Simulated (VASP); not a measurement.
# AlAs (F-43m) in VASP: further runs

Runs on AlAs. Level: revPBE+D4. Tasks: single point.

Program: VASP 6.6.1. These are calculated values, not measurements. Logs are shortened: lines on timing, memory, paths and dates and some standing lists are left out, and cuts for length are marked.

**1. The cell of the first run**

It takes space group F-43m (No. 216, cubic). Conventional cell: a = 5.661 Å, b = 5.661 Å, c = 5.661 Å, α = 90.00°, β = 90.00°, γ = 90.00°. As (site symmetry -43m) has 4 Al at 2.45 Å within 3.2 Å. Al (site symmetry -43m) has 4 As at 2.45 Å within 3.2 Å.

**2. Single point, revPBE+D4**

INCAR reads:

```
SYSTEM = AlAs
PREC     = Accurate       ! precision mode
ENCUT    = 500            ! plane-wave cutoff, eV
EDIFF    = 1E-6           ! SCF threshold, eV
ISMEAR   = -1             ! smearing method
SIGMA    = 0.1            ! smearing width, eV
LREAL    = .False.        ! projectors in reciprocal space
LASPH    = .True.         ! aspherical terms in the spheres
NELM     = 120            ! most SCF steps
ALGO     = Normal         ! electronic algorithm
ISIF     = 2              ! what is computed and relaxed
LWAVE    = .False.        ! write WAVECAR
LCHARG   = .True.         ! write CHGCAR
GGA      = RE             ! functional
IVDW     = 13             ! dispersion correction
LELF     = .True.         ! ELF
LVHAR    = .True.       
NBANDS   = 11             ! bands
GGA_COMPAT= .False.
```

KPOINTS reads:

```
Automatic mesh
0
Gamma
  8 8 8
  0 0 0
```

POSCAR reads:

```
AlAs
1.0
    0.0000000000      2.8304000000      2.8304000000
    2.8304000000      0.0000000000      2.8304000000
    2.8304000000      2.8304000000      0.0000000000
As Al
1 1
Direct
    0.2500000000      0.2500000000      0.2500000000
    0.0000000000      0.0000000000      0.0000000000
```

Potentials or basis: VASP PAW PBE potentials, release 64 (As, Al).

Command:

```console
cat potpaw_PBE.64/As/POTCAR potpaw_PBE.64/Al/POTCAR > POTCAR
mpirun -np 1 vasp_std > vasp.out
```

OUTCAR:

```text
SYSTEM = AlAs
   PREC = Accurate
   ENCUT = 500
   EDIFF = 1E-6
   ISMEAR = -1
   LREAL = .False.
   LASPH = .True.
   NELM = 120
   ISIF = 2
   GGA = RE
   IVDW = 13

 ion  position               nearest neighbor table
   1  0.250  0.250  0.250-   2 2.45   2 2.45   2 2.45   2 2.45
   2  0.000  0.000  0.000-   1 2.45   1 2.45   1 2.45   1 2.45

  LATTYP: Found a face centered cubic cell.
 ALAT       =     5.6608000000

  Lattice vectors:

 A1 = (   0.0000000000,   2.8304000000,   2.8304000000)
 A2 = (   2.8304000000,   0.0000000000,   2.8304000000)
 A3 = (   2.8304000000,   2.8304000000,   0.0000000000)

Analysis of symmetry for initial positions (statically):
=====================================================================
 Subroutine PRICEL returns:
 Original cell was already a primitive cell.

 Routine SETGRP: Setting up the symmetry group for a
 face centered cubic supercell.

 Subroutine GETGRP returns: Found 24 space group operations
 (whereof 24 operations were pure point group operations)
 out of a pool of 48 trial point group operations.

The static configuration has the point symmetry T_d .

Analysis of symmetry for dynamics (positions and initial velocities):
=====================================================================
 Subroutine PRICEL returns:
 Original cell was already a primitive cell.

 Routine SETGRP: Setting up the symmetry group for a
 face centered cubic supercell.

 Subroutine GETGRP returns: Found 24 space group operations
 (whereof 24 operations were pure point group operations)
 out of a pool of 48 trial point group operations.

The dynamic configuration has the point symmetry T_d .

 Subroutine INISYM returns: Found 24 space group operations
 (whereof 24 operations are pure point group operations),
 and found     1 'primitive' translations

----------------------------------------------------------------------------------------

                                     Primitive cell

  volume of cell :      45.3496

  direct lattice vectors                    reciprocal lattice vectors
     0.000000000  2.830400000  2.830400000    -0.176653477  0.176653477  0.176653477
     2.830400000  0.000000000  2.830400000     0.176653477 -0.176653477  0.176653477
     2.830400000  2.830400000  0.000000000     0.176653477  0.176653477 -0.176653477

  length of vectors
     4.002790067  4.002790067  4.002790067     0.305972797  0.305972797  0.305972797

  position of ions in fractional coordinates (direct lattice)
     0.250000000  0.250000000  0.250000000
     0.000000000  0.000000000  0.000000000

  ion indices of the primitive-cell ions
   primitive index   ion index
                 1           1
                 2           2

----------------------------------------------------------------------------------------

 KPOINTS: Automatic mesh

Automatic generation of k-mesh.
 Grid dimensions read from file:
 generate k-points for:    8    8    8

 Generating k-lattice:

  Cartesian coordinates                     Fractional coordinates (reciprocal lattice)
    -0.022081685  0.022081685  0.022081685     0.125000000  0.000000000  0.000000000
     0.022081685 -0.022081685  0.022081685     0.000000000  0.125000000  0.000000000
     0.022081685  0.022081685 -0.022081685     0.000000000  0.000000000  0.125000000

  Length of vectors
     0.038246600  0.038246600  0.038246600

  Shift w.r.t. Gamma in fractional coordinates (k-lattice)
     0.000000000  0.000000000  0.000000000

 Subroutine IBZKPT returns following result:
 ===========================================

 Found     29 irreducible k-points:

 Following reciprocal coordinates:
            Coordinates               Weight
  0.000000  0.000000  0.000000      1.000000
  0.125000  0.000000  0.000000      8.000000
  0.250000  0.000000  0.000000      8.000000
  0.375000  0.000000  0.000000      8.000000
  0.500000  0.000000  0.000000      4.000000
  0.125000  0.125000  0.000000      6.000000
[... 16 lines left out ...]
  0.500000  0.250000  0.125000     48.000000
 -0.375000  0.250000  0.125000     24.000000
 [... further k-points ...]
   k-points           NKPTS =     29   k-points in BZ     NKDIM =     29   number of bands    NBANDS=     11
   number of dos      NEDOS =    301   number of ions     NIONS =      2
   total plane-waves  NPLWV =  27000
   dimension x,y,z NGX =    30 NGY =   30 NGZ =   30
   dimension x,y,z NGXF=    60 NGYF=   60 NGZF=   60
   ions per type =               1   1
   NGX,Y,Z   is equivalent  to a cutoff of  12.46, 12.46, 12.46 a.u.
   NGXF,Y,Z  is equivalent  to a cutoff of  24.92, 24.92, 24.92 a.u.
 SYSTEM =  AlAs
   PREC   = accura    normal or accurate (medium, high low for compatibility)
   ISTART =      0    job   : 0-new  1-cont  2-samecut
   ICHARG =      2    charge: 1-file 2-atom 10-const
   ISPIN  =      1    spin polarized calculation?
   LNONCOLLINEAR =      F non collinear calculations
   LSORBIT =      F    spin-orbit coupling
   LASPH  =      T    aspherical Exc in radial PAW
   ENCUT  =  500.0 eV  36.75 Ry    6.06 a.u.   7.30  7.30  7.30*2*pi/ulx,y,z
   NELM   =    120;   NELMIN=  2; NELMDL= -5     # of ELM steps
   EDIFF  = 0.1E-05   stopping-criterion for ELM
   LREAL  =      F    real-space projection
   EDIFFG = 0.1E-04   stopping-criterion for IOM
   NSW    =      0    number of steps for IOM
   IBRION =     -1    ionic relax: 0-MD 1-quasi-New 2-CG
   NFREE  =      0    steps in history (QN), initial steepest desc. (CG)
   ISIF   =      2    stress and relaxation
   ISYM   =      2    0-nonsym 1-usesym 2-fastsym
   POTIM  = 0.5000    time-step for ionic-motion
   TEBEG  =    0.0;   TEEND  =   0.0 temperature during run
   PSTRESS=    0.0 pullay stress
   NELECT =       8.0000    total number of electrons
   NUPDOWN=      -1.0000    fix difference up-down
   EMIN   =  10.00;   EMAX   =-10.00  energy-range for DOS
   EFERMI =   0.00;   METHOD = LEGACY
   ISMEAR =    -1;   SIGMA  =   0.10  broadening in eV -4-tet -1-fermi 0-gaus
   EFERMI_NEDOS =   21; number of points for ismear=-14 and -15
   IALGO  =     38    algorithm
   IMIX   =      4    mixing-type and parameters
     AMIX     =   0.40;   BMIX     =  1.00
     AMIX_MAG =   1.60;   BMIX_MAG =  1.00
  volume/ion in A,a.u.               =      22.67       153.02
  Fermi-wavevector in a.u.,A,eV,Ry     =   0.918150  1.735052 11.469706  0.843000
  Thomas-Fermi vector in A             =   2.043199
   LORBIT       =      0    0 simple, 1 ext, 2 COOP (PROOUT), +10 PAW based schemes
   GGA     = RE    functional components
   LHFCALC =     F    Hartree Fock is set to
   AEXX    =    0.0000 exact exchange contribution
   IVDW    =    13    specifies the selected vdW correction
   LEPSILON=     F    determine dielectric tensor
   LRPA    =     F    only Hartree local field effects (RPA)
 non-spin polarized calculation
  energy-cutoff  :      500.00
  volume of cell :       45.35
 maximum number of plane-waves:      1174
 NGX is ok and might be reduce to    30
   NGX = 15   NGY = 15   NGZ = 15

 number of electron       8.0000000 magnetization

 Free energy of the ion-electron system (eV)
  ---------------------------------------------------
  ext. energy  EPLUGINS =         0.00000000
  ---------------------------------------------------
  free energy    TOTEN  =        -8.87791343 eV

  energy without entropy =       -8.87788956  energy(sigma->0) =       -8.87790149

 E-fermi :   4.7452     XC(G=0):  -8.9550

 val. band max:        3.9531990960   @ k =   0.0000   0.0000   0.0000
 cond. band min:       5.4436572586   @ k =   0.5000   0.5000   0.0000
 fundamental gap:      1.4904581627
 Fermi energy:         4.7451521633

 k-point     1 :       0.0000    0.0000    0.0000
  band No.  band energies     occupation
      1      -7.8844      2.00000
      2       3.9532      1.99927
      3       3.9532      1.99927
      4       3.9532      1.99927
      5       6.1149      0.00000
      6       8.2644      0.00000
      7       8.2644      0.00000
      8       8.2644      0.00000
      9      12.9463      0.00000
     10      12.9463      0.00000
     11      12.9812      0.00000

 k-point     2 :       0.1250    0.0000    0.0000
  band No.  band energies     occupation
      1      -7.7315      2.00000
      2       2.5476      2.00000
      3       3.7927      1.99985
      4       3.7927      1.99985
      5       6.8319      0.00000
      6       8.5462      0.00000
      7       8.5462      0.00000
      8       8.6939      0.00000
      9      12.3606      0.00000
     10      12.3606      0.00000
     11      13.6847      0.00000

 k-point     3 :       0.2500    0.0000    0.0000
  band No.  band energies     occupation
      1      -7.3071      2.00000
      2       0.5930      2.00000
      3       3.4757      1.99999
      4       3.4757      1.99999
      5       6.6423      0.00000
      6       8.8872      0.00000
      7       8.8872      0.00000
      8      10.4753      0.00000
      9      12.2667      0.00000
     10      12.2667      0.00000
     11      13.4616      0.00000

 k-point     4 :       0.3750    0.0000    0.0000
  band No.  band energies     occupation
      1      -6.7580      2.00000
      2      -0.9554      2.00000
      3       3.2222      2.00000
      4       3.2222      2.00000
      5       6.2996      0.00000
      6       8.7720      0.00000
      7       8.7720      0.00000
      8      11.7524      0.00000
      9      13.5696      0.00000
     10      13.5696      0.00000
     11      13.8049      0.00000
[... 239 lines left out ...]
 k-point    22 :       0.3750    0.2500    0.1250
  band No.  band energies     occupation
      1      -6.9519      2.00000
      2       0.2167      2.00000
      3       2.0107      2.00000
      4       2.9819      2.00000
      5       7.5918      0.00000
      6       8.2879      0.00000
      7       9.2947      0.00000
      8      10.5138      0.00000
      9      12.1622      0.00000
     10      14.4299      0.00000
     11      16.0740      0.00000

 k-point    23 :       0.5000    0.2500    0.1250
  band No.  band energies     occupation
      1      -6.4573      2.00000
      2      -0.8002      2.00000
      3       1.4302      2.00000
      4       2.6012      2.00000
      5       7.6811      0.00000
      6       8.4615      0.00000
      7       9.7870      0.00000
      8      10.8513      0.00000
      9      13.3376      0.00000
     10      14.5575      0.00000
     11      16.1989      0.00000

 k-point    24 :      -0.3750    0.2500    0.1250
  band No.  band energies     occupation
      1      -6.2016      2.00000
      2      -1.2822      2.00000
      3       1.2812      2.00000
      4       2.4181      2.00000
      5       7.6704      0.00000
      6       8.2465      0.00000
      7      10.6637      0.00000
      8      11.6409      0.00000
      9      12.3594      0.00000
     10      15.0064      0.00000
     11      16.3254      0.00000

 [... further k-points ...]

------------------------ aborting loop because EDIFF is reached ----------------------------------------

  DFT-D4 for vdW energy calculation

  Edisp (eV):   -1.13469

  FORCE on cell =-STRESS in cart. coord.  units (eV):
  Direction    XX          YY          ZZ          XY          YZ          ZX
  --------------------------------------------------------------------------------------
  -------------------------------------------------------------------------------------
  Total      -0.16793    -0.16793    -0.16793    -0.00000    -0.00000     0.00000
  in kB      -5.93285    -5.93285    -5.93285    -0.00000    -0.00000     0.00000
  external pressure =       -5.93 kB  Pullay stress =        0.00 kB

 VOLUME and BASIS-vectors are now :
 -----------------------------------------------------------------------------
  energy-cutoff  :      500.00
  volume of cell :       45.35
      direct lattice vectors                 reciprocal lattice vectors
     0.000000000  2.830400000  2.830400000    -0.176653477  0.176653477  0.176653477
     2.830400000  0.000000000  2.830400000     0.176653477 -0.176653477  0.176653477
     2.830400000  2.830400000  0.000000000     0.176653477  0.176653477 -0.176653477

 POSITION                                       TOTAL-FORCE (eV/Angst)
 -----------------------------------------------------------------------------------
      1.41520      1.41520      1.41520        -0.000000     -0.000000     -0.000000
      0.00000      0.00000      0.00000         0.000000      0.000000      0.000000
 -----------------------------------------------------------------------------------
    total drift:                               -0.000000     -0.000000     -0.000000

  FREE ENERGIE OF THE ION-ELECTRON SYSTEM (eV)
  ---------------------------------------------------
  free  energy   TOTEN  =       -10.0126064757 eV

  energy  without entropy=      -10.0125826002  energy(sigma->0) =      -10.01259454
```

Run time: 29 s. Hardware: 1 thread of Intel Xeon 8259CL, shared host; peak memory 0.17 GiB.

Results:

| Quantity | Value |
| --- | --- |
| Free energy | -10.0126 eV |
| Pressure | -0.6 GPa |
| Band gap on the k mesh | 1.49 eV, indirect (least direct gap 2.16 eV) |
| Dispersion energy per atom | -0.567 eV |

Caveat: the PAW data sets were made with another functional, which shifts forces and pressure a little. A k mesh can miss the band edges.

**3. Single point, revPBE+D4 (volume scaled by 1.02)**

INCAR reads:

```
  PREC = Accurate
  ENCUT = 500
  EDIFF = 1E-6
  ISMEAR = -1
  SIGMA = 0.1
  LREAL = F
  LASPH = T
  NELM = 120
  ALGO = Normal
  ISIF = 2
  LWAVE = F
  LCHARG = F
  GGA = RE
  IVDW = 13
  NBANDS = 11
  GGA_COMPAT = F
```

KPOINTS reads:

```
regular mesh
0
Gamma
  8 8 8
```

POSCAR reads:

```
AlAs
1.0
    0.0000000000      2.8491449171      2.8491449171
    2.8491449171      0.0000000000      2.8491449171
    2.8491449171      2.8491449171      0.0000000000
As Al
1 1
Direct
    0.2500000000      0.2500000000      0.2500000000
    0.0000000000      0.0000000000      0.0000000000
```

Potentials or basis: VASP PAW PBE potentials, release 64 (As, Al).

Command:

```console
cat potpaw_PBE.64/As/POTCAR potpaw_PBE.64/Al/POTCAR > POTCAR
mpirun -np 1 vasp_std > vasp.out
```

Wall time 23 s (1 thread of Intel Xeon 8259CL, shared host); peak memory 0.17 GiB.

The run converged. Its results:

```
Free energy                : -10.0052 eV
Pressure                   : -2.0 GPa
Band gap on the k mesh     : 1.53 eV, indirect (least direct gap 2.00 eV)
Dispersion energy per atom : -0.555 eV
```

Levels at points of the mesh, in eV from the valence-band top:
| k point | band 2 | band 3 | band 4 | band 5 | band 6 | band 7 |
| --- | --- | --- | --- | --- | --- | --- |
| (0.00, 0.00, 0.00) | 0.00 | 0.00 | 0.00 | 2.00 | 4.28 | 4.28 |
| (0.50, 0.00, 0.00) | -5.46 | -0.81 | -0.81 | 2.14 | 4.69 | 4.69 |
| (0.50, 0.50, 0.00) | -5.34 | -2.12 | -2.12 | 1.53 | 2.35 | 10.23 |

Caveat: the PAW data sets were made with another functional, which shifts forces and pressure a little. A k mesh can miss the band edges.
